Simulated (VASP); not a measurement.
LiGa12O18 (a cell with a defect): single point with PBE

LiGa12O18 (a cell with a defect):

```xyz
31
Lattice="0.0000 9.2497 0.0000 -1.3977 0.0000 5.7086 6.2280 -1.5416 0.0067" Properties=species:S:1:pos:R:3 pbc="T T T"
Ga    3.3266    0.0269    3.7662
Ga    1.5373    1.6118    1.7440
Ga    4.8405    1.5591    1.1332
Ga   -0.1800    0.0375    4.4292
Ga    3.2578    3.0602    3.9158
Ga    1.5394    4.6387    1.7398
Ga    4.7617    4.5823    1.1669
Ga    0.0267    3.1183    4.4899
Ga    3.2662    6.0906    3.9180
Ga    1.4731    7.6625    1.8906
Ga    5.0422    7.6679    1.2023
Ga   -0.0420    6.1532    4.5230
O    -1.0193    1.6219    4.1596
O     5.8476    0.0402    1.4788
O     3.4238    1.5386    2.4165
O     1.3360   -0.0682    3.2584
O     1.6435    0.0169    0.5761
O     2.8910    1.4745    5.0620
O    -1.0277    4.6215    4.2114
O     5.8269    3.0868    1.4441
O     3.4188    4.6257    2.4814
O     1.3779    3.0835    3.1783
O     1.9035    3.1167    0.5701
O     2.9004    4.5872    5.0846
O    -1.0421    7.6803    4.1687
O     5.8240    6.0678    1.4912
O     3.4735    7.8080    2.3290
O     1.3816    6.1735    3.2416
O     1.9061    6.2217    0.5927
O     3.1175    7.6949    5.0628
Li    1.7214    8.4795    5.7995
```

```yaml
Program: VASP 6.6.1
Task: single point
Functional: PBE
Potentials_or_basis: VASP PAW PBE potentials, release 64 (Ga_d, O, Li_sv)
Cutoff: 520 eV
k_mesh: 1 × 1 × 1, shifted
Occupations: fermi-dirac, width 0.01 eV
Spin: no spin polarisation
```

* Largest force: 0.050 eV/Å

Forces in eV/Å, atoms in the order of the input:
```
Ga   0.014 -0.013  0.007
Ga  -0.022 -0.025 -0.001
Ga   0.001  0.002  0.008
Ga  -0.015 -0.008 -0.025
Ga   0.010 -0.004 -0.001
Ga  -0.005  0.008  0.002
Ga  -0.005  0.014  0.018
Ga   0.017 -0.008 -0.020
Ga   0.019  0.024  0.019
Ga  -0.035  0.011 -0.017
Ga  -0.013 -0.046  0.013
Ga  -0.011  0.021 -0.012
O   -0.004 -0.012  0.000
O    0.022  0.003  0.010
O    0.021  0.005 -0.004
O   -0.015  0.022 -0.004
O   -0.014  0.019  0.021
O   -0.023 -0.004  0.012
O   -0.025  0.010 -0.012
O    0.013  0.000  0.010
O    0.031  0.001 -0.015
O   -0.029  0.000  0.004
O    0.012 -0.006 -0.002
O   -0.013  0.005  0.016
O    0.003 -0.007 -0.006
O    0.002  0.019 -0.004
O    0.013 -0.019 -0.002
O   -0.013  0.003 -0.002
O    0.032  0.012  0.006
O    0.016 -0.018 -0.024
Li   0.015 -0.007  0.008
```

Levels at points of the mesh, in eV from the Fermi level:
```csv
k point,band 129,band 130,band 131,band 132,band 133,band 134,band 135,band 136,band 137,band 138
"(0.25, 0.25, 0.25)",-0.87,-0.76,-0.63,-0.54,-0.37,3.77,4.46,5.05,5.35,5.51
```

It took 3.2 min on 1 thread of Oxide Virtual Turin-like Processor, with other jobs on the host, peak memory 0.35 GiB.

Caveat: the k points lie up to 1.10 Å⁻¹ apart, too coarse for converged energies, forces and pressures; the cell carries a net charge on a neutralising background, which shifts energy and pressure; the cell is charged against a uniform background, so pressure and absolute levels hang on convention.
